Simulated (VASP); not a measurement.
# Mn (Fm-3m) in VASP: further runs, part 3 of 3

VASP 6.6.1. The steps go on from the part before.

## 6. Electric field gradients, PBE, collinear spin, ferromagnetic start (11.29 Å³/atom)

This run uses another cell than the first one, of 11.29 Å³/atom.

Contents of INCAR:

```
SYSTEM = Mn
ALGO = Normal
EDIFF = 1E-8
ENCUT = 520
GGA = PE
ISIF = 2
ISMEAR = -1
ISPIN = 2
LASPH = .TRUE.
LCHARG = .FALSE.
LEFG = .TRUE.
LMAXMIX = 4
LORBIT = 11
LREAL = .FALSE.
LWAVE = .FALSE.
MAGMOM = 4
NBANDS = 16
NELM = 150
PREC = Accurate
SIGMA = 0.08
```

Contents of KPOINTS:

```
k-points
0
G
  16 16 16
  0 0 0
```

Contents of POSCAR:

```
Mn
1.0
    0.0000000000      1.7805314567      1.7805314567
    1.7805314567      0.0000000000      1.7805314567
    1.7805314567      1.7805314567      0.0000000000
Mn
1
Direct
    0.0000000000      0.0000000000      0.0000000000
```

Potentials or basis: VASP PAW PBE potentials, release 64 (Mn_pv).

Run with:

```bash
cat potpaw_PBE.64/Mn_pv/POTCAR > POTCAR
mpirun -np 1 vasp_std > vasp.out
```

OUTCAR:

```text
SYSTEM = Mn
   EDIFF = 1E-8
   ENCUT = 520
   GGA = PE
   ISIF = 2
   ISMEAR = -1
   ISPIN = 2
   LASPH = .TRUE.
   LORBIT = 11
   LREAL = .FALSE.
   NELM = 150
   PREC = Accurate

 ion  position               nearest neighbor table
   1  0.000  0.000  0.000-

  LATTYP: Found a face centered cubic cell.
 ALAT       =     3.5610629134

  Lattice vectors:

 A1 = (   0.0000000000,   1.7805314567,   1.7805314567)
 A2 = (   1.7805314567,   0.0000000000,   1.7805314567)
 A3 = (   1.7805314567,   1.7805314567,   0.0000000000)

Analysis of symmetry for initial positions (statically):
=====================================================================
 Subroutine PRICEL returns:
 Original cell was already a primitive cell.

 Routine SETGRP: Setting up the symmetry group for a
 face centered cubic supercell.

 Subroutine GETGRP returns: Found 48 space group operations
 (whereof 48 operations were pure point group operations)
 out of a pool of 48 trial point group operations.
[... 1119 lines left out ...]
     1.780531457  0.000000000  1.780531457     0.280815033 -0.280815033  0.280815033
     1.780531457  1.780531457  0.000000000     0.280815033  0.280815033 -0.280815033

 POSITION                                       TOTAL-FORCE (eV/Angst)
 -----------------------------------------------------------------------------------
      0.00000      0.00000      0.00000         0.000000      0.000000      0.000000
 -----------------------------------------------------------------------------------
    total drift:                                0.000000      0.000000      0.000000

  FREE ENERGIE OF THE ION-ELECTRON SYSTEM (eV)
  ---------------------------------------------------
  free  energy   TOTEN  =        -8.9094265463 eV

  energy  without entropy=       -8.8757535383  energy(sigma->0) =       -8.89259004

 Electric field gradients (V/A^2)
---------------------------------------------------------------------
 ion       V_xx      V_yy      V_zz      V_xy      V_xz      V_yz
---------------------------------------------------------------------
   1      -0.000     0.000     0.000     0.001     0.001     0.001
---------------------------------------------------------------------

 Electric field gradients after diagonalization (V/A^2)
 (convention: |V_zz| > |V_xx| > |V_yy|)
----------------------------------------------------------------------
 ion       V_xx      V_yy      V_zz     asymmetry (V_yy - V_xx)/ V_zz
----------------------------------------------------------------------
   1      -0.001    -0.001     0.001       0.000
----------------------------------------------------------------------

           NMR quadrupolar parameters

 Cq : quadrupolar parameter    Cq=e*Q*V_zz/h
 eta: asymmetry parameters     (V_yy - V_xx)/ V_zz
 Q  : nuclear electric quadrupole moment in mb (millibarn)
----------------------------------------------------------------------
 ion       Cq(MHz)       eta       Q (mb)
----------------------------------------------------------------------
   1       0.000       0.000       1.000
----------------------------------------------------------------------

 total charge

# of ion       s       p       d       tot
------------------------------------------
    1        0.408   6.374   5.104  11.886

 magnetization (x)

# of ion       s       p       d       tot
------------------------------------------
    1       -0.000  -0.000  -0.000  -0.000
```

OSZICAR:

```text
N       E                     dE             d eps       ncg     rms          rms(c)
DAV:   1     0.826645176814E+02    0.82665E+02   -0.69468E+03  9544   0.105E+03
DAV:   2    -0.723197395567E+01   -0.89896E+02   -0.84862E+02 10288   0.267E+02
DAV:   3    -0.902653015907E+01   -0.17946E+01   -0.17909E+01 10984   0.405E+01
DAV:   4    -0.903273964500E+01   -0.62095E-02   -0.62092E-02 11352   0.235E+00
[... 13 lines left out ...]
DAV:  18    -0.890942629480E+01   -0.68242E-06   -0.13359E-06  9824   0.691E-03    0.319E-03
DAV:  19    -0.890942650519E+01   -0.21039E-06   -0.45083E-06 10312   0.130E-02    0.571E-04
DAV:  20    -0.890942654901E+01   -0.43814E-07   -0.71209E-08  9688   0.226E-03    0.164E-04
DAV:  21    -0.890942654632E+01    0.26894E-08   -0.17555E-08  5800   0.792E-04
   1 F= -.89094265E+01 E0= -.88925900E+01  d E =-.336730E-01  mag=    -0.0001
```

Wall time 84 s (1 thread of Intel Xeon Platinum 8259CL at 2.50GHz (Skylake/Cascade Lake), shared host); peak memory 0.15 GiB.

Results:

```yaml
Free_energy: -8.9094 eV
Pressure: -12.3 GPa
Net_moment: 0.00 μB per cell
Largest_electric_field_gradient_by_atom: zero within the noise of the run
Valence_electrons_inside_the_program's_atomic_spheres: Mn 11.89
```

Caveat: the cell stands under tension.

## 7. Single point, PBE, collinear spin, ferromagnetic start

This run uses another cell than the first one, of 10.75 Å³/atom.

Contents of POSCAR:

```
Mn
1.0
    0.0000000000      1.7518081847      1.7518081847
    1.7518081847      0.0000000000      1.7518081847
    1.7518081847      1.7518081847      0.0000000000
Mn
1
Direct
    0.0000000000      0.0000000000      0.0000000000
```

Contents of INCAR.step1:

```
SYSTEM = Mn
ALGO = Normal
EDIFF = 1E-7
ENCUT = 520
GGA = PE
ISIF = 2
ISMEAR = -1
ISPIN = 2
LASPH = .True.
LCHARG = .True.
LMAXMIX = 4
LREAL = .False.
LWAVE = .False.
MAGMOM = 4
NBANDS = 16
NELM = 150
PREC = Accurate
SIGMA = 0.08
```

Contents of KPOINTS.step1:

```
k-points
0
Gamma
  16 16 16
  0 0 0
```

Contents of INCAR.step2:

```
SYSTEM = Mn
ALGO = Normal
EDIFF = 1E-7
ENCUT = 520
GGA = PE
ICHARG = 11
ISIF = 2
ISMEAR = -5
ISPIN = 2
LASPH = .True.
LCHARG = .False.
LMAXMIX = 4
LORBIT = 11
LREAL = .False.
LWAVE = .False.
MAGMOM = 4
NBANDS = 16
NEDOS = 1001
NELM = 150
PREC = Accurate
SIGMA = 0.08
```

Contents of KPOINTS.step2:

```
k-points
0
Gamma
  24 24 24
  0 0 0
```

Potentials or basis: VASP PAW PBE potentials, release 64 (Mn_pv).

Run with:

```bash
cat potpaw_PBE.64/Mn_pv/POTCAR > POTCAR
cp INCAR.step1 INCAR
cp KPOINTS.step1 KPOINTS
mpirun -np 1 vasp_std > vasp.out
cp INCAR.step2 INCAR
cp KPOINTS.step2 KPOINTS
mpirun -np 1 vasp_std > vasp.out
```

OUTCAR:

```text
SYSTEM = Mn
   EDIFF = 1E-7
   ENCUT = 520
   GGA = PE
   ICHARG = 11
   ISIF = 2
   ISMEAR = -5
   ISPIN = 2
   LASPH = .True.
   LORBIT = 11
   LREAL = .False.
   NELM = 150
   PREC = Accurate

 ion  position               nearest neighbor table
   1  0.000  0.000  0.000-

  LATTYP: Found a face centered cubic cell.
 ALAT       =     3.5036163694

  Lattice vectors:
[... 1122 lines left out ...]
  Direction    XX          YY          ZZ          XY          YZ          ZX
  --------------------------------------------------------------------------------------
  -------------------------------------------------------------------------------------
  Total       -0.1693524     -0.1693524     -0.1693524      0.0000000      0.0000000     -0.0000000
  in kB      -25.2355184    -25.2355184    -25.2355184      0.0000000      0.0000000     -0.0000000
  external PRESSURE =     -25.2355184 kB  Pullay stress =       0.0000000 kB

 VOLUME and BASIS-vectors are now :
 -----------------------------------------------------------------------------
  energy-cutoff  :      520.00
  volume of cell :       10.75
      direct lattice vectors                 reciprocal lattice vectors
     0.000000000  1.751808185  1.751808185    -0.285419377  0.285419377  0.285419377
     1.751808185  0.000000000  1.751808185     0.285419377 -0.285419377  0.285419377
     1.751808185  1.751808185  0.000000000     0.285419377  0.285419377 -0.285419377

 POSITION                                       TOTAL-FORCE (eV/Angst)
 -----------------------------------------------------------------------------------
      0.00000      0.00000      0.00000        -0.000000      0.000000     -0.000000
 -----------------------------------------------------------------------------------
    total drift:                               -0.000000      0.000000      0.000000

  FREE ENERGIE OF THE ION-ELECTRON SYSTEM (eV)
  ---------------------------------------------------
  free  energy   TOTEN  =        -8.9153379312 eV

  energy  without entropy=       -8.9153379312  energy(sigma->0) =       -8.91533793

 total charge

# of ion       s       p       d       tot
------------------------------------------
    1        0.427   6.407   5.146  11.979

 magnetization (x)

# of ion       s       p       d       tot
------------------------------------------
    1       -0.000   0.000   0.000   0.000
```

It took 2 min on 1 thread of Intel Xeon Platinum 8259CL at 2.50GHz (Skylake/Cascade Lake), shared host; peak memory 0.21 GiB.

What came out:

```yaml
Net_moment: 0.00 μB per cell
Valence_electrons_inside_the_program's_atomic_spheres: Mn 11.98
```

Caveat: tetrahedron occupations give inexact forces and stress in metals.
